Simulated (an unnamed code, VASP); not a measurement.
**CsI: VASP beside the unnamed code**

The input INCAR:

```
PREC = Accurate
ENCUT = 500
EDIFF = 1E-6
ISMEAR = 0
SIGMA = 0.01
LREAL = F
LASPH = T
NELM = 200
ALGO = Normal
ISIF = 2
LWAVE = F
LCHARG = F
LNONCOLLINEAR = T
MAGMOM = 0 0 0 0 0 0
LORBIT = 11
LSORBIT = T
GGA_COMPAT = F
LORBMOM = T
GGA = PE
NBANDS = 28
```

KPOINTS

```
Automatic mesh
0
Gamma
  6 6 6
```

File POSCAR:

```
CsI
1.0
    4.6081396334      0.0000000000      0.0000000000
    0.0000000000      4.6081396334      0.0000000000
    0.0000000000      0.0000000000      4.6081396334
Cs I
1 1
Direct
    0.0000000000      0.0000000000      0.0000000000
    0.5000000000      0.5000000000      0.5000000000
```

Input for the unnamed code:

```yaml
crystal:
  lattice:
    - [4.6081396334, 0.0, 0.0]
    - [0.0, 4.6081396334, 0.0]
    - [0.0, 0.0, 4.6081396334]
  atoms:
    - { symbol: Cs, position: [0.0, 0.0, 0.0] }
    - { symbol: I, position: [0.5, 0.5, 0.5] }
kpoints:
  mp_grid: { grid: [6, 6, 6] }
  band_path:
    path: [[0.0, 0.0, 0.0], [0.0, 0.5, 0.0], [0.5, 0.5, 0.0], [0.5, 0.5, 0.5]]
    npoints: 1
hamiltonian:
  xc: pbe
scf:
  occupations: { method: fixed }
  n_extra_bands: 8
magnetization:
  noncollinear: true
  spin_orbit: true
output:
  forces: true
  stress: true
  eigenvalues: true
```

Alike in both runs: task single point; functional PBE; k mesh 6 × 6 × 6; non-collinear spin, spin-orbit coupling.

|  | VASP | unnamed code |
| --- | --- | --- |
| version | VASP 6.6.1 | unnamed code |
| potentials or method | VASP PAW PBE potentials, release 64 (Cs_sv, I) | plane waves, PAW |
| plane-wave cutoff (eV) | 500 | 420 |
| occupations | gaussian, width 0.01 eV | fixed |
| valence electrons in the cell | 16 | 26 |

```tsv
	VASP	unnamed code	unnamed code less VASP
pressure (GPa)	0.4	0.4	-0.03
net moment per atom (μB)	0.00	0.00	0.000
```

VASP's potentials hold 16 valence electrons a cell and the unnamed code's 26, so a difference there can come from the potentials and not from the codes.
